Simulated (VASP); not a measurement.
# Si16Ge (a cell with a defect) in VASP: relaxation of the atoms with PBE

Aim: the relaxation of the atoms of Si16Ge (a cell with a defect) with PBE.

Everything below comes from runs of VASP 6.6.1. Logs are shortened: lines on timing, memory, paths and dates and some standing lists are left out, and cuts for length are marked.

## (1) The cell of the first run

The cell holds a defect, 17 atoms: a = 7.679 Å, b = 7.679 Å, c = 7.679 Å, α = 60.00°, β = 60.00°, γ = 60.00°.

## (2) Relaxation of the atoms, PBE

INCAR

```
PREC = Accurate ; ENCUT = 520
EDIFF = 1E-7 ; ISMEAR = 0
SIGMA = 0.05 ; LREAL = Auto
LASPH = T ; NELM = 60
ALGO = Normal ; ISIF = 2
LWAVE = F ; LCHARG = F
GGA = PE ; IBRION = 2
NSW = 80 ; EDIFFG = -0.03
```

KPOINTS

```
Automatic mesh
0
Gamma
  2 2 2
```

POSCAR

```
Si16Ge
1.0
    0.0000000000      5.4300000000      5.4300000000
    5.4300000000      0.0000000000      5.4300000000
    5.4300000000      5.4300000000      0.0000000000
Si Ge
16 1
Direct
    0.0000000000      0.0000000000      0.0000000000
    0.1250000000      0.1250000000      0.1250000000
    0.0000000000      0.0000000000      0.5000000000
    0.1250000000      0.1250000000      0.6250000000
    0.0000000000      0.5000000000      0.0000000000
    0.1250000000      0.6250000000      0.1250000000
    0.0000000000      0.5000000000      0.5000000000
    0.1250000000      0.6250000000      0.6250000000
    0.5000000000      0.0000000000      0.0000000000
    0.6250000000      0.1250000000      0.1250000000
    0.5000000000      0.0000000000      0.5000000000
    0.6250000000      0.1250000000      0.6250000000
    0.5000000000      0.5000000000      0.0000000000
    0.6250000000      0.6250000000      0.1250000000
    0.5000000000      0.5000000000      0.5000000000
    0.6250000000      0.6250000000      0.6250000000
    0.5493602400      0.3156286000      0.3196712200
```

Potentials or basis: VASP PAW PBE potentials, release 64 (Si, Ge_d).

The run is started by

```sh
$ cat potpaw_PBE.64/Si/POTCAR potpaw_PBE.64/Ge_d/POTCAR > POTCAR
$ mpirun -np 1 vasp_std > vasp.out
```

OUTCAR:

```text
PREC = Accurate
   ENCUT = 520
   EDIFF = 1E-7
   ISMEAR = 0
   LREAL = Auto
   LASPH = T
   NELM = 60
   ISIF = 2
   GGA = PE
   IBRION = 2
   NSW = 80
   EDIFFG = -0.03

 ion  position               nearest neighbor table
   1  0.000  0.000  0.000-   2 2.35   4 2.35   6 2.35  10 2.35
   2  0.125  0.125  0.125-   1 2.35   3 2.35   5 2.35   9 2.35
   3  0.000  0.000  0.500-   2 2.35   4 2.35   8 2.35  12 2.35
   4  0.125  0.125  0.625-   1 2.35   3 2.35   7 2.35  11 2.35
   5  0.000  0.500  0.000-   2 2.35   6 2.35   8 2.35  14 2.35
   6  0.125  0.625  0.125-   1 2.35   5 2.35   7 2.35  13 2.35
   7  0.000  0.500  0.500-   4 2.35   6 2.35   8 2.35  16 2.35
   8  0.125  0.625  0.625-   3 2.35   5 2.35   7 2.35  15 2.35
   9  0.500  0.000  0.000-   2 2.35  10 2.35  12 2.35  14 2.35
  10  0.625  0.125  0.125-  17 2.28   9 2.35  11 2.35  13 2.35   1 2.35
  11  0.500  0.000  0.500-  17 2.23  10 2.35  12 2.35  16 2.35   4 2.35
  12  0.625  0.125  0.625-  17 2.25   9 2.35  11 2.35  15 2.35   3 2.35
  13  0.500  0.500  0.000-  17 2.26  10 2.35  14 2.35  16 2.35   6 2.35
  14  0.625  0.625  0.125-  17 2.28   9 2.35  13 2.35  15 2.35   5 2.35
  15  0.500  0.500  0.500-  17 2.23  12 2.35  14 2.35  16 2.35   8 2.35
  16  0.625  0.625  0.625-   7 2.35  11 2.35  13 2.35  15 2.35
  17  0.549  0.316  0.320-  15 2.23  11 2.23  12 2.25  13 2.26  14 2.28  10 2.28

  LATTYP: Found a face centered cubic cell.
 ALAT       =    10.8600000000

  Lattice vectors:

 A1 = (   0.0000000000,   5.4300000000,   5.4300000000)
 A2 = (   5.4300000000,   0.0000000000,   5.4300000000)
 A3 = (   5.4300000000,   5.4300000000,   0.0000000000)

Analysis of symmetry for initial positions (statically):
=====================================================================
 Subroutine PRICEL returns:
 Original cell was already a primitive cell.

 Routine SETGRP: Setting up the symmetry group for a
 face centered cubic supercell.

 Subroutine GETGRP returns: Found  1 space group operations
 (whereof  1 operations were pure point group operations)
 out of a pool of 48 trial point group operations.

The static configuration has the point symmetry C_1 .

Analysis of symmetry for dynamics (positions and initial velocities):
=====================================================================
 Subroutine PRICEL returns:
 Original cell was already a primitive cell.

 Routine SETGRP: Setting up the symmetry group for a
 face centered cubic supercell.

 Subroutine GETGRP returns: Found  1 space group operations
 (whereof  1 operations were pure point group operations)
 out of a pool of 48 trial point group operations.

The dynamic configuration has the point symmetry C_1 .

 Subroutine INISYM returns: Found  1 space group operations
 (whereof  1 operations are pure point group operations),
 and found     1 'primitive' translations

----------------------------------------------------------------------------------------

                                     Primitive cell

  volume of cell :     320.2060

  direct lattice vectors                    reciprocal lattice vectors
     0.000000000  5.430000000  5.430000000    -0.092081031  0.092081031  0.092081031
     5.430000000  0.000000000  5.430000000     0.092081031 -0.092081031  0.092081031
     5.430000000  5.430000000  0.000000000     0.092081031  0.092081031 -0.092081031

  length of vectors
     7.679179644  7.679179644  7.679179644     0.159489025  0.159489025  0.159489025

  position of ions in fractional coordinates (direct lattice)
     0.000000000  0.000000000  0.000000000
     0.125000000  0.125000000  0.125000000
     0.000000000  0.000000000  0.500000000
     0.125000000  0.125000000  0.625000000
     0.000000000  0.500000000  0.000000000
     0.125000000  0.625000000  0.125000000
[... 9 lines left out ...]
     0.625000000  0.625000000  0.625000000
     0.549360240  0.315628600  0.319671220

  ion indices of the primitive-cell ions
   primitive index   ion index
                 1           1
                 2           2
                 3           3
                 4           4
                 5           5
                 6           6
[... 9 lines left out ...]
                16          16
                17          17

----------------------------------------------------------------------------------------

 KPOINTS: Automatic mesh

Automatic generation of k-mesh.
 Grid dimensions read from file:
 generate k-points for:    2    2    2

 Generating k-lattice:

  Cartesian coordinates                     Fractional coordinates (reciprocal lattice)
    -0.046040516  0.046040516  0.046040516     0.500000000  0.000000000  0.000000000
     0.046040516 -0.046040516  0.046040516     0.000000000  0.500000000  0.000000000
     0.046040516  0.046040516 -0.046040516     0.000000000  0.000000000  0.500000000

  Length of vectors
     0.079744512  0.079744512  0.079744512

  Shift w.r.t. Gamma in fractional coordinates (k-lattice)
     0.000000000  0.000000000  0.000000000

 Subroutine IBZKPT returns following result:
 ===========================================

 Found      8 irreducible k-points:

 Following reciprocal coordinates:
            Coordinates               Weight
  0.000000  0.000000  0.000000      1.000000
  0.500000  0.000000  0.000000      1.000000
  0.000000  0.500000  0.000000      1.000000
  0.000000  0.000000  0.500000      1.000000
  0.500000  0.500000  0.500000      1.000000
  0.500000  0.500000  0.000000      1.000000
  0.000000  0.500000  0.500000      1.000000
  0.500000  0.000000  0.500000      1.000000
   k-points           NKPTS =      8   k-points in BZ     NKDIM =      8   number of bands    NBANDS=     48
   number of dos      NEDOS =    301   number of ions     NIONS =     17
   total plane-waves  NPLWV = 216000
   dimension x,y,z NGX =    60 NGY =   60 NGZ =   60
   dimension x,y,z NGXF=   120 NGYF=  120 NGZF=  120
   ions per type =              16   1
   NGX,Y,Z   is equivalent  to a cutoff of  12.99, 12.99, 12.99 a.u.
   NGXF,Y,Z  is equivalent  to a cutoff of  25.98, 25.98, 25.98 a.u.
 SYSTEM =  unknown system
   PREC   = accura    normal or accurate (medium, high low for compatibility)
   ISTART =      0    job   : 0-new  1-cont  2-samecut
   ICHARG =      2    charge: 1-file 2-atom 10-const
   ISPIN  =      1    spin polarized calculation?
   LNONCOLLINEAR =      F non collinear calculations
   LSORBIT =      F    spin-orbit coupling
   LASPH  =      T    aspherical Exc in radial PAW
   ENCUT  =  520.0 eV  38.22 Ry    6.18 a.u.  14.28 14.28 14.28*2*pi/ulx,y,z
   NELM   =     60;   NELMIN=  2; NELMDL= -5     # of ELM steps
   EDIFF  = 0.1E-06   stopping-criterion for ELM
   LREAL  =      T    real-space projection
   EDIFFG = -.3E-01   stopping-criterion for IOM
   NSW    =     80    number of steps for IOM
   IBRION =      2    ionic relax: 0-MD 1-quasi-New 2-CG
   NFREE  =      1    steps in history (QN), initial steepest desc. (CG)
   ISIF   =      2    stress and relaxation
   ISYM   =      2    0-nonsym 1-usesym 2-fastsym
   POTIM  = 0.5000    time-step for ionic-motion
   TEBEG  =    0.0;   TEEND  =   0.0 temperature during run
   PSTRESS=    0.0 pullay stress
   NELECT =      78.0000    total number of electrons
   NUPDOWN=      -1.0000    fix difference up-down
   EMIN   =  10.00;   EMAX   =-10.00  energy-range for DOS
   EFERMI =   0.00;   METHOD = LEGACY
   ISMEAR =     0;   SIGMA  =   0.05  broadening in eV -4-tet -1-fermi 0-gaus
   EFERMI_NEDOS =   21; number of points for ismear=-14 and -15
   IALGO  =     38    algorithm
   IMIX   =      4    mixing-type and parameters
     AMIX     =   0.40;   BMIX     =  1.00
     AMIX_MAG =   1.60;   BMIX_MAG =  1.00
  volume/ion in A,a.u.               =      18.84       127.11
  Fermi-wavevector in a.u.,A,eV,Ry     =   1.022421  1.932096 14.222785  1.045345
  Thomas-Fermi vector in A             =   2.156100
   LORBIT       =      0    0 simple, 1 ext, 2 COOP (PROOUT), +10 PAW based schemes
   GGA     = PE    functional components
   LHFCALC =     F    Hartree Fock is set to
   AEXX    =    0.0000 exact exchange contribution
   IVDW    =     0    specifies the selected vdW correction
   LEPSILON=     F    determine dielectric tensor
   LRPA    =     F    only Hartree local field effects (RPA)
 conjugate gradient relaxation of ions
 non-spin polarized calculation
 Gauss-broadening in eV      SIGMA  =   0.05
  energy-cutoff  :      520.00
  volume of cell :      320.21
 maximum number of plane-waves:      8646
 NGX is ok and might be reduce to    60

--------------------------------------- Ionic step        1  -------------------------------------------

 number of electron      78.0000003 magnetization

 Free energy of the ion-electron system (eV)
  ---------------------------------------------------
  ext. energy  EPLUGINS =         0.00000000
  ---------------------------------------------------
  free energy    TOTEN  =       -84.80379842 eV

  energy without entropy =      -84.79393560  energy(sigma->0) =      -84.79886701

------------------------ aborting loop because EDIFF is reached ----------------------------------------

  FORCE on cell =-STRESS in cart. coord.  units (eV):
  Direction    XX          YY          ZZ          XY          YZ          ZX
  --------------------------------------------------------------------------------------
  -------------------------------------------------------------------------------------
  Total       19.1783182     19.2381239     19.1800991      6.0043476     -6.0024264      6.0348173
  in kB       95.9603048     96.2595476     95.9692156     30.0432510    -30.0336382     30.1957087
  external PRESSURE =      96.0630226 kB  Pullay stress =       0.0000000 kB
[... 134 lines left out ...]
  FREE ENERGIE OF THE ION-ELECTRON SYSTEM (eV)
  ---------------------------------------------------
  free  energy   TOTEN  =       -85.9300361308 eV

  energy  without entropy=      -85.9229294659  energy(sigma->0) =      -85.92648280

[... ionic steps 4 to 18 ...]

--------------------------------------- Ionic step       19  -------------------------------------------

 number of electron      78.0000002 magnetization

------------------------ aborting loop because EDIFF is reached ----------------------------------------

  FORCE on cell =-STRESS in cart. coord.  units (eV):
  Direction    XX          YY          ZZ          XY          YZ          ZX
  --------------------------------------------------------------------------------------
  -------------------------------------------------------------------------------------
  Total       11.0751094     11.0733082     11.0753794      1.2625928     -1.2638952      1.2644630
  in kB       55.4152279     55.4062152     55.4165786      6.3174879     -6.3240041      6.3268454
  external PRESSURE =      55.4126739 kB  Pullay stress =       0.0000000 kB
[... 87 lines left out ...]
  energy  without entropy=      -86.3529273241  energy(sigma->0) =      -86.35406087

--------------------------------------- Ionic step       21  -------------------------------------------

 number of electron      78.0000002 magnetization

 Free energy of the ion-electron system (eV)
  ---------------------------------------------------
  ext. energy  EPLUGINS =         0.00000000
  ---------------------------------------------------
  free energy    TOTEN  =       -86.35549934 eV

  energy without entropy =      -86.35304911  energy(sigma->0) =      -86.35427422

 E-fermi :   6.6512     XC(G=0):  -9.7717

 val. band max:        6.5755169994   @ k =   0.5000   0.0000   0.5000
 cond. band min:       6.7181656679   @ k =   0.0000   0.0000   0.0000
 fundamental gap:      0.1426486685
 Fermi energy:         6.6512120764

 k-point     1 :       0.0000    0.0000    0.0000
  band No.  band energies     occupation
      1     -17.9308      2.00000
      2     -17.9308      2.00000
      3     -17.8031      2.00000
      4     -17.8031      2.00000
      5     -17.7976      2.00000
      6      -6.3474      2.00000
[... 441 lines left out ...]
  FREE ENERGIE OF THE ION-ELECTRON SYSTEM (eV)
  ---------------------------------------------------
  free  energy   TOTEN  =       -86.3554993364 eV

  energy  without entropy=      -86.3530491092  energy(sigma->0) =      -86.35427422

 reached required accuracy - stopping structural energy minimisation
```

Wall time 81 min (1 thread of Oxide Virtual Turin-like, shared host); peak memory 0.53 GiB.

What came out:

* Free energy: -86.3555 eV
* Energy gained by relaxing: 91.3 meV/atom
* Ionic steps: 21
* Pressure after relaxing: 5.5 GPa
* Largest force after relaxing: 0.025 eV/Å
* Band gap on the k mesh: 0.14 eV

Forces on the atoms (eV/Å):
```
Si  -0.002 -0.008 -0.006
Si   0.000  0.001  0.000
Si   0.006  0.005 -0.006
Si  -0.011  0.008  0.002
Si   0.006 -0.008  0.002
Si  -0.006  0.004  0.006
Si   0.014 -0.016 -0.014
Si  -0.002  0.008  0.011
Si   0.011 -0.011 -0.011
Si   0.005 -0.003 -0.004
Si  -0.002  0.000  0.012
Si   0.004 -0.003 -0.004
Si  -0.003  0.015  0.003
Si   0.004 -0.002 -0.005
Si  -0.012  0.000  0.002
Si  -0.004  0.002  0.004
Ge  -0.008  0.006  0.008
```

Stress tensor (GPa, compression positive):
```
 5.53  0.64  0.64
 0.64  5.53 -0.64
 0.64 -0.64  5.53
```

The path:
| step | energy change (eV) | largest force (eV/Å) | pressure (GPa) |
| --- | --- | --- | --- |
| 1 | 0.0000 | 3.1395 | 9.61 |
| 2 | -1.1228 | 1.0285 | 7.78 |
| 3 | -1.1262 | 0.9853 | 7.80 |
| 4 | -1.2261 | 0.5718 | 7.62 |
| 5 | -1.2432 | 0.6262 | 7.51 |
| 6 | -1.2919 | 0.2888 | 7.37 |
| 7 | -1.3028 | 0.4274 | 7.27 |
| 8 | -1.3447 | 0.3288 | 7.17 |
| 9 | -1.4338 | 0.3401 | 6.82 |
| 10 | -1.4657 | 0.6377 | 6.08 |
| 11 | -1.4750 | 0.5374 | 6.32 |
| 12 | -1.5126 | 0.3984 | 6.10 |
| 13 | -1.5450 | 0.1583 | 5.50 |
| 14 | -1.5460 | 0.1579 | 5.59 |
| 15 | -1.5493 | 0.0724 | 5.57 |
| 16 | -1.5497 | 0.0766 | 5.56 |
| 17 | -1.5504 | 0.0617 | 5.56 |
| 18 | -1.5510 | 0.0443 | 5.55 |
| 19 | -1.5514 | 0.0350 | 5.54 |
| 20 | -1.5514 | 0.0422 | 5.54 |
| 21 | -1.5517 | 0.0253 | 5.53 |

Final structure:
```
Si Ge
1.0
     0.00000    5.43000    5.43000
     5.43000    0.00000    5.43000
     5.43000    5.43000    0.00000
Si Ge
16 1
Cartesian
  10.8528 10.7778 10.7766
  1.5885 1.1278 1.1265
  8.2287 8.1533 10.7764
  3.9932 4.1532 1.3138
  8.2284 10.7779 8.1523
  3.9930 1.3147 4.1521
  5.1464 2.9999 2.9987
  6.8313 4.1532 4.1520
  0.2213 2.4955 2.4937
  1.2526 3.9618 3.9608
  8.0229 5.5535 7.9875
  4.1847 6.8937 3.9604
  8.0232 7.9886 5.5520
  4.1843 3.9619 6.8925
  5.5875 5.5536 5.5522
  6.5280 7.0487 7.0471
  3.4628 4.6837 4.6823
```

Caveat: the k points lie up to 0.50 Å⁻¹ apart.
